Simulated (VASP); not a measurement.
# N (Pa-3) in VASP: settings compared, part 2 of 2

VASP 6.6.1. Earlier steps stand in the parts before.

### Step 4. Single point, LDA

Contents of INCAR:

```
PREC = Accurate
ENCUT = 1330
EDIFF = 1E-6
ISMEAR = -1
SIGMA = 0.05
LREAL = F
LASPH = T
NELM = 120
ALGO = Normal
ISIF = 2
LWAVE = F
LCHARG = F
NBANDS = 30
GGA_COMPAT = F
```

Contents of KPOINTS:

```
regular mesh
0
Gamma
  5 5 5
```

Contents of POSCAR:

```
N
1.0
    5.5605176600      0.0000000000      0.0000000000
    0.0000000000      5.5605176600      0.0000000000
    0.0000000000      0.0000000000      5.5605176600
N
8
Direct
    0.0573973300      0.4426026700      0.5573973300
    0.4426026700      0.5573973300      0.0573973300
    0.5573973300      0.0573973300      0.4426026700
    0.9426026700      0.9426026700      0.9426026700
    0.9426026700      0.5573973300      0.4426026700
    0.5573973300      0.4426026700      0.9426026700
    0.4426026700      0.9426026700      0.5573973300
    0.0573973300      0.0573973300      0.0573973300
```

Potentials or basis: VASP PAW LDA potentials, release 64 (N_h).

Command:

```
$ cat potpaw_LDA.64/N_h/POTCAR > POTCAR
$ mpirun -np 1 vasp_std > vasp.out
```

OUTCAR:

```text
PREC = Accurate
   ENCUT = 1330
   EDIFF = 1E-6
   ISMEAR = -1
   LREAL = F
   LASPH = T
   NELM = 120
   ISIF = 2

 ion  position               nearest neighbor table
   1  0.057  0.443  0.557-   5 1.11
   2  0.443  0.557  0.057-   6 1.11
   3  0.557  0.057  0.443-   7 1.11
   4  0.943  0.943  0.943-   8 1.11
   5  0.943  0.557  0.443-   1 1.11
   6  0.557  0.443  0.943-   2 1.11
   7  0.443  0.943  0.557-   3 1.11
   8  0.057  0.057  0.057-   4 1.11

  LATTYP: Found a simple cubic cell.
 ALAT       =     5.5605176600

  Lattice vectors:

 A1 = (   5.5605176600,   0.0000000000,   0.0000000000)
 A2 = (   0.0000000000,   5.5605176600,   0.0000000000)
 A3 = (   0.0000000000,   0.0000000000,   5.5605176600)

Analysis of symmetry for initial positions (statically):
=====================================================================
 Subroutine PRICEL returns:
 Original cell was already a primitive cell.

 Routine SETGRP: Setting up the symmetry group for a
 simple cubic supercell.

 Subroutine GETGRP returns: Found 24 space group operations
 (whereof  6 operations were pure point group operations)
 out of a pool of 48 trial point group operations.

The static configuration has the point symmetry S_6 .
 The point group associated with its full space group is T_h .

Analysis of symmetry for dynamics (positions and initial velocities):
=====================================================================
 Subroutine PRICEL returns:
 Original cell was already a primitive cell.

 Routine SETGRP: Setting up the symmetry group for a
 simple cubic supercell.

 Subroutine GETGRP returns: Found 24 space group operations
 (whereof  6 operations were pure point group operations)
 out of a pool of 48 trial point group operations.

[... 119 lines left out ...]
     AMIX_MAG =   1.60;   BMIX_MAG =  1.00
  volume/ion in A,a.u.               =      21.49       145.03
  Fermi-wavevector in a.u.,A,eV,Ry     =   1.006884  1.902736 13.793806  1.013816
  Thomas-Fermi vector in A             =   2.139655
   LORBIT       =      0    0 simple, 1 ext, 2 COOP (PROOUT), +10 PAW based schemes
   GGA     = CA    functional components
   LHFCALC =     F    Hartree Fock is set to
   AEXX    =    0.0000 exact exchange contribution
   IVDW    =     0    specifies the selected vdW correction
   LEPSILON=     F    determine dielectric tensor
   LRPA    =     F    only Hartree local field effects (RPA)
 non-spin polarized calculation
  energy-cutoff  :     1330.00
  volume of cell :      171.93
 maximum number of plane-waves:     18958
 NGX is ok and might be reduce to    70

 number of electron      40.0000000 magnetization

 Free energy of the ion-electron system (eV)
  ---------------------------------------------------
  ext. energy  EPLUGINS =         0.00000000
  ---------------------------------------------------
  free energy    TOTEN  =       -70.93179071 eV

  energy without entropy =      -70.93179071  energy(sigma->0) =      -70.93179071

 E-fermi :  -4.9207     XC(G=0):  -7.2030

 val. band max:       -6.1992359888   @ k =   0.4000   0.0000   0.0000
 cond. band min:       0.8941051806   @ k =   0.0000   0.0000   0.0000
 fundamental gap:      7.0933411694
 Fermi energy:        -4.9207215307

 k-point     1 :       0.0000    0.0000    0.0000
  band No.  band energies     occupation
      1     -24.2163      2.00000
      2     -24.1461      2.00000
      3     -24.1461      2.00000
      4     -24.1461      2.00000
      5      -9.6378      2.00000
      6      -9.6378      2.00000
[... 352 lines left out ...]
     29       5.9193      0.00000
     30       6.2943      0.00000

------------------------ aborting loop because EDIFF is reached ----------------------------------------

  FORCE on cell =-STRESS in cart. coord.  units (eV):
  Direction    XX          YY          ZZ          XY          YZ          ZX
  --------------------------------------------------------------------------------------
  -------------------------------------------------------------------------------------
  Total       -2.8362863     -2.8362863     -2.8362863     -0.0000000      0.0000000      0.0000000
  in kB      -26.4310845    -26.4310845    -26.4310845     -0.0000000      0.0000000      0.0000000
  external PRESSURE =     -26.4310845 kB  Pullay stress =       0.0000000 kB

 VOLUME and BASIS-vectors are now :
 -----------------------------------------------------------------------------
  energy-cutoff  :     1330.00
  volume of cell :      171.93
      direct lattice vectors                 reciprocal lattice vectors
     5.560517660  0.000000000  0.000000000     0.179839371  0.000000000  0.000000000
     0.000000000  5.560517660  0.000000000     0.000000000  0.179839371  0.000000000
     0.000000000  0.000000000  5.560517660     0.000000000  0.000000000  0.179839371

 POSITION                                       TOTAL-FORCE (eV/Angst)
 -----------------------------------------------------------------------------------
      0.31916      2.46110      3.09942        -0.833882      0.833882     -0.833882
      2.46110      3.09942      0.31916         0.833882     -0.833882     -0.833882
      3.09942      0.31916      2.46110        -0.833882     -0.833882      0.833882
      5.24136      5.24136      5.24136         0.833882      0.833882      0.833882
      5.24136      3.09942      2.46110         0.833882     -0.833882      0.833882
      3.09942      2.46110      5.24136        -0.833882      0.833882      0.833882
      2.46110      5.24136      3.09942         0.833882      0.833882     -0.833882
      0.31916      0.31916      0.31916        -0.833882     -0.833882     -0.833882
 -----------------------------------------------------------------------------------
    total drift:                                0.000000      0.000000      0.000000

  FREE ENERGIE OF THE ION-ELECTRON SYSTEM (eV)
  ---------------------------------------------------
  free  energy   TOTEN  =       -70.9317907060 eV

  energy  without entropy=      -70.9317907060  energy(sigma->0) =      -70.93179071
```

OSZICAR:

```text
N       E                     dE             d eps       ncg     rms          rms(c)
DAV:   1     0.385743249623E+03    0.38574E+03   -0.28914E+04   660   0.236E+03
DAV:   2    -0.967332963151E+01   -0.39542E+03   -0.38064E+03   988   0.334E+02
DAV:   3    -0.728438444964E+02   -0.63171E+02   -0.62694E+02   800   0.134E+02
DAV:   4    -0.745764369733E+02   -0.17326E+01   -0.17255E+01   832   0.252E+01
DAV:   5    -0.746068935051E+02   -0.30457E-01   -0.30440E-01   880   0.302E+00    0.131E+01
DAV:   6    -0.716303500956E+02    0.29765E+01   -0.41439E+00   720   0.108E+01    0.674E+00
DAV:   7    -0.709544769115E+02    0.67587E+00   -0.23324E+00   826   0.801E+00    0.167E+00
DAV:   8    -0.709336282623E+02    0.20849E-01   -0.19502E-01   792   0.258E+00    0.301E-01
DAV:   9    -0.709318298877E+02    0.17984E-02   -0.15087E-02   848   0.726E-01    0.114E-01
DAV:  10    -0.709317864426E+02    0.43445E-04   -0.11564E-03   812   0.224E-01    0.201E-02
DAV:  11    -0.709317917358E+02   -0.52932E-05   -0.34649E-05   844   0.397E-02    0.855E-03
DAV:  12    -0.709317905375E+02    0.11983E-05   -0.40950E-06   810   0.126E-02    0.204E-03
DAV:  13    -0.709317907060E+02   -0.16848E-06   -0.57043E-07   504   0.452E-03
   1 F= -.70931791E+02 E0= -.70931791E+02  d E =-.156296E-10
```

stdout:

```text
POSCAR found type information on POSCAR N
 POSCAR found :  1 types and       8 ions
 scaLAPACK will be used
 LDA part: xc-table for (Slater(with rela. corr.)+CA(PZ))
 , standard interpolation
 POSCAR, INCAR and KPOINTS ok, starting setup
 FFT: planning ... GRIDC
 FFT: planning ... GRID_SOFT
 FFT: planning ... GRID
 WAVECAR not read
 entering main loop
```

Wall time 4 min (1 thread of Intel Xeon Platinum 8259CL at 2.50GHz (Skylake/Cascade Lake), shared host); peak memory 0.55 GiB.

What came out:

* Free energy: -70.9318 eV
* Pressure: -2.6 GPa
* Largest force: 1.444 eV/Å
* Band gap on the k mesh: 7.09 eV (least direct gap 7.12 eV)

Forces on the atoms (eV/Å):
```
N   -0.834  0.834 -0.834
N    0.834 -0.834 -0.834
N   -0.834 -0.834  0.834
N    0.834  0.834  0.834
N    0.834 -0.834  0.834
N   -0.834  0.834  0.834
N    0.834  0.834 -0.834
N   -0.834 -0.834 -0.834
```

Caveat: an odd mesh through Γ misses points on the zone boundary, where band edges can lie; forces of over 1 eV/Å act on the atoms, so gaps and moduli don't describe the material at rest.

### Step 5. Single point, PBEsol

This run uses another cell than the first one, of 28.50 Å³/atom.

Contents of INCAR:

```
PREC     = Accurate       # precision mode
ENCUT    = 1330           # plane-wave cutoff, eV
EDIFF    = 1E-6           # SCF threshold, eV
ISMEAR   = -1             # smearing method
SIGMA    = 0.05           # smearing width, eV
LREAL    = F              # projectors in reciprocal space
LASPH    = T              # aspherical terms in the spheres
NELM     = 120            # most SCF steps
ALGO     = Normal         # electronic algorithm
ISIF     = 2              # what is computed and relaxed
LWAVE    = F              # write WAVECAR
LCHARG   = T              # write CHGCAR
GGA      = PS             # functional
LELF     = T              # ELF
LVHAR    = T            
NBANDS   = 30             # bands
GGA_COMPAT= F
```

KPOINTS is that of step 4.

Contents of POSCAR:

```
N
1.0
    6.1094188933      0.0000000000      0.0000000000
    0.0000000000      6.1094188933      0.0000000000
    0.0000000000      0.0000000000      6.1094188933
N
8
Direct
    0.0519600029      0.4480399971      0.5519600029
    0.4480399971      0.5519600029      0.0519600029
    0.5519600029      0.0519600029      0.4480399971
    0.9480399971      0.9480399971      0.9480399971
    0.9480399971      0.5519600029      0.4480399971
    0.5519600029      0.4480399971      0.9480399971
    0.4480399971      0.9480399971      0.5519600029
    0.0519600029      0.0519600029      0.0519600029
```

Potentials or basis: VASP PAW PBE potentials, release 64 (N_h).

Command:

```
$ cat potpaw_PBE.64/N_h/POTCAR > POTCAR
$ mpirun -np 1 vasp_std > vasp.out
```

OUTCAR:

```text
PREC = Accurate
   ENCUT = 1330
   EDIFF = 1E-6
   ISMEAR = -1
   LREAL = F
   LASPH = T
   NELM = 120
   ISIF = 2
   GGA = PS

 ion  position               nearest neighbor table
   1  0.052  0.448  0.552-   5 1.10
   2  0.448  0.552  0.052-   6 1.10
   3  0.552  0.052  0.448-   7 1.10
   4  0.948  0.948  0.948-   8 1.10
   5  0.948  0.552  0.448-   1 1.10
   6  0.552  0.448  0.948-   2 1.10
   7  0.448  0.948  0.552-   3 1.10
   8  0.052  0.052  0.052-   4 1.10

  LATTYP: Found a simple cubic cell.
 ALAT       =     6.1094188933

  Lattice vectors:

 A1 = (   6.1094188933,   0.0000000000,   0.0000000000)
 A2 = (   0.0000000000,   6.1094188933,   0.0000000000)
 A3 = (   0.0000000000,   0.0000000000,   6.1094188933)

Analysis of symmetry for initial positions (statically):
=====================================================================
 Subroutine PRICEL returns:
 Original cell was already a primitive cell.

 Routine SETGRP: Setting up the symmetry group for a
 simple cubic supercell.

 Subroutine GETGRP returns: Found 24 space group operations
 (whereof  6 operations were pure point group operations)
 out of a pool of 48 trial point group operations.

The static configuration has the point symmetry S_6 .
 The point group associated with its full space group is T_h .

Analysis of symmetry for dynamics (positions and initial velocities):
=====================================================================
 Subroutine PRICEL returns:
 Original cell was already a primitive cell.

 Routine SETGRP: Setting up the symmetry group for a
 simple cubic supercell.
[... 120 lines left out ...]
   EFERMI_NEDOS =   21; number of points for ismear=-14 and -15
   IALGO  =     38    algorithm
   IMIX   =      4    mixing-type and parameters
     AMIX     =   0.40;   BMIX     =  1.00
     AMIX_MAG =   1.60;   BMIX_MAG =  1.00
  volume/ion in A,a.u.               =      28.50       192.36
  Fermi-wavevector in a.u.,A,eV,Ry     =   0.916421  1.731784 11.426540  0.839827
  Thomas-Fermi vector in A             =   2.041274
   LORBIT       =      0    0 simple, 1 ext, 2 COOP (PROOUT), +10 PAW based schemes
   GGA     = PS    functional components
   LHFCALC =     F    Hartree Fock is set to
   AEXX    =    0.0000 exact exchange contribution
   IVDW    =     0    specifies the selected vdW correction
   LEPSILON=     F    determine dielectric tensor
   LRPA    =     F    only Hartree local field effects (RPA)
 non-spin polarized calculation
  energy-cutoff  :     1330.00
  volume of cell :      228.03
 maximum number of plane-waves:     25269
 NGX is ok and might be reduce to    80

 number of electron      40.0000000 magnetization

 Free energy of the ion-electron system (eV)
  ---------------------------------------------------
  ext. energy  EPLUGINS =         0.00000000
  ---------------------------------------------------
  free energy    TOTEN  =       -69.01644864 eV

  energy without entropy =      -69.01644864  energy(sigma->0) =      -69.01644864

 E-fermi :  -5.8818     XC(G=0):  -5.5570

 val. band max:       -7.0972834315   @ k =   0.4000   0.0000   0.0000
 cond. band min:       0.5840577283   @ k =   0.0000   0.0000   0.0000
 fundamental gap:      7.6813411598
 Fermi energy:        -5.8817833641

 k-point     1 :       0.0000    0.0000    0.0000
  band No.  band energies     occupation
      1     -25.1895      2.00000
      2     -25.1675      2.00000
      3     -25.1675      2.00000
      4     -25.1675      2.00000
      5     -10.4686      2.00000
      6     -10.4686      2.00000
[... 352 lines left out ...]
     29       4.4715      0.00000
     30       4.8633      0.00000

------------------------ aborting loop because EDIFF is reached ----------------------------------------

  FORCE on cell =-STRESS in cart. coord.  units (eV):
  Direction    XX          YY          ZZ          XY          YZ          ZX
  --------------------------------------------------------------------------------------
  -------------------------------------------------------------------------------------
  Total        0.1766127      0.1766127      0.1766127      0.0000000      0.0000000      0.0000000
  in kB        1.2408887      1.2408887      1.2408887      0.0000000      0.0000000      0.0000000
  external PRESSURE =       1.2408887 kB  Pullay stress =       0.0000000 kB

 VOLUME and BASIS-vectors are now :
 -----------------------------------------------------------------------------
  energy-cutoff  :     1330.00
  volume of cell :      228.03
      direct lattice vectors                 reciprocal lattice vectors
     6.109418893  0.000000000  0.000000000     0.163681688  0.000000000  0.000000000
     0.000000000  6.109418893  0.000000000     0.000000000  0.163681688  0.000000000
     0.000000000  0.000000000  6.109418893     0.000000000  0.000000000  0.163681688

 POSITION                                       TOTAL-FORCE (eV/Angst)
 -----------------------------------------------------------------------------------
      0.31745      2.73726      3.37215         0.112156     -0.112156      0.112156
      2.73726      3.37215      0.31745        -0.112156      0.112156      0.112156
      3.37215      0.31745      2.73726         0.112156      0.112156     -0.112156
      5.79197      5.79197      5.79197        -0.112156     -0.112156     -0.112156
      5.79197      3.37215      2.73726        -0.112156      0.112156     -0.112156
      3.37215      2.73726      5.79197         0.112156     -0.112156     -0.112156
      2.73726      5.79197      3.37215        -0.112156     -0.112156      0.112156
      0.31745      0.31745      0.31745         0.112156      0.112156      0.112156
 -----------------------------------------------------------------------------------
    total drift:                                0.000000      0.000000     -0.000000

  FREE ENERGIE OF THE ION-ELECTRON SYSTEM (eV)
  ---------------------------------------------------
  free  energy   TOTEN  =       -69.0164486437 eV

  energy  without entropy=      -69.0164486436  energy(sigma->0) =      -69.01644864
```

OSZICAR:

```text
N       E                     dE             d eps       ncg     rms          rms(c)
DAV:   1     0.404219681344E+03    0.40422E+03   -0.26560E+04   660   0.225E+03
DAV:   2     0.104060500513E+02   -0.39381E+03   -0.38219E+03  1004   0.313E+02
DAV:   3    -0.699826480683E+02   -0.80389E+02   -0.79903E+02   810   0.143E+02
DAV:   4    -0.724930965129E+02   -0.25104E+01   -0.24943E+01   872   0.291E+01
DAV:   5    -0.725356515739E+02   -0.42555E-01   -0.42532E-01   848   0.338E+00    0.129E+01
DAV:   6    -0.697008068646E+02    0.28348E+01   -0.37852E+00   736   0.103E+01    0.674E+00
DAV:   7    -0.690271102755E+02    0.67370E+00   -0.24545E+00   826   0.808E+00    0.160E+00
DAV:   8    -0.690178976809E+02    0.92126E-02   -0.19752E-01   796   0.267E+00    0.307E-01
DAV:   9    -0.690161789819E+02    0.17187E-02   -0.16271E-02   800   0.750E-01    0.118E-01
DAV:  10    -0.690164277943E+02   -0.24881E-03   -0.12622E-03   806   0.257E-01    0.222E-02
DAV:  11    -0.690164489191E+02   -0.21125E-04   -0.60227E-05   776   0.562E-02    0.829E-03
DAV:  12    -0.690164486437E+02    0.27542E-06   -0.60517E-06   882   0.157E-02
   1 F= -.69016449E+02 E0= -.69016449E+02  d E =-.821927E-10
```

stdout:

```text
POSCAR found type information on POSCAR N
 POSCAR found :  1 types and       8 ions
 scaLAPACK will be used
 -----------------------------------------------------------------------------
|                                                                             |
|                                                                             |
|     You enforced a specific xc type in the INCAR file but a different       |
|     I HOPE YOU KNOW WHAT YOU ARE DOING!                                     |
|                                                                             |
 -----------------------------------------------------------------------------

 LDA part: xc-table for (Slater+PW92), standard interpolation
 POSCAR, INCAR and KPOINTS ok, starting setup
 FFT: planning ... GRIDC
 FFT: planning ... GRID_SOFT
 FFT: planning ... GRID
 WAVECAR not read
 entering main loop
```

It took 8.7 min on 1 thread of Intel Xeon Platinum 8259CL at 2.50GHz (Skylake/Cascade Lake), shared host; peak memory 1 GiB.

Results:

- Free energy: -69.0164 eV
- Pressure: 0.1 GPa
- Largest force: 0.194 eV/Å
- Band gap on the k mesh: 7.68 eV (least direct gap 7.69 eV)

Forces in eV/Å, atoms in the order of the input:
```
N    0.112 -0.112  0.112
N   -0.112  0.112  0.112
N    0.112  0.112 -0.112
N   -0.112 -0.112 -0.112
N   -0.112  0.112 -0.112
N    0.112 -0.112 -0.112
N   -0.112 -0.112  0.112
N    0.112  0.112  0.112
```

Caveat: this functional lacks dispersion, which holds the molecules together, so the pressure and a relaxed volume are unreliable; the PAW data sets were made with another functional, which shifts forces and pressure a little; an odd mesh through Γ misses points on the zone boundary, where band edges can lie.

### Step 6. The runs side by side

```tsv
level	potentials or basis	cell	gap on the mesh (eV)	pressure (GPa)	largest force (eV/Å)
PBE	VASP PAW PBE potentials, release 64 (N_h)	a = 5.561 Å, 8 atoms, atomic positions A	7.29	-0.1	0.56
LDA	VASP PAW LDA potentials, release 64 (N_h)	a = 5.561 Å, 8 atoms, atomic positions A	7.09	-2.6	1.44
PBEsol	VASP PAW PBE potentials, release 64 (N_h)	a = 6.109 Å, 8 atoms, atomic positions B	7.68	0.1	0.19
```

Alike in all rows: task single point; no spin polarisation; k mesh 5 × 5 × 5; cutoff (eV) 1330; smearing fermi-dirac 0.05 eV.

Caveats: an odd mesh through Γ misses points on the zone boundary, where band edges can lie; this functional lacks dispersion, which holds the molecules together, so the pressure and a relaxed volume are unreliable (at least some runs); forces of over 1 eV/Å act on the atoms, so gaps and moduli don't describe the material at rest (at least some runs); the PAW data sets were made with another functional, which shifts forces and pressure a little (at least some runs).

Absolute energies hang on the potentials; compare differences alone.
